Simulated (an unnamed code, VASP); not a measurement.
# Al: VASP beside the unnamed code

```
CELL_PARAMETERS angstrom
-1.43854 1.43854 1.98988
1.43854 -1.43854 1.98988
1.43854 1.43854 -1.98988
ATOMIC_POSITIONS crystal
Al 0.00000 0.00000 0.00000
```

Alike in both runs: task relaxation of cell and atoms; functional PBE; k mesh 26 × 26 × 26; occupations gaussian, width 0.1 eV; no spin polarisation.

|  | VASP | unnamed code |
| --- | --- | --- |
| version | VASP 6.6.1 | unnamed code |
| potentials or method | VASP PAW PBE potentials, release 64 (Al) | scalar-relativistic, plane waves, PAW |
| plane-wave cutoff (eV) | 600 | 420 |
| valence electrons in the cell | 3 | 3 |

```csv
,VASP,unnamed code,unnamed code less VASP
"gap on the k mesh at the Fermi level, each at its own relaxed structure (eV)",none,none,-
relaxed volume (Å³/atom),16.49,16.50,+0.010
relaxed length of the cell vector where the two differ most in proportion (Å),2.856,2.857,+0.0007
```

A gap of «none» marks a metal or a gap that the smearing closes.
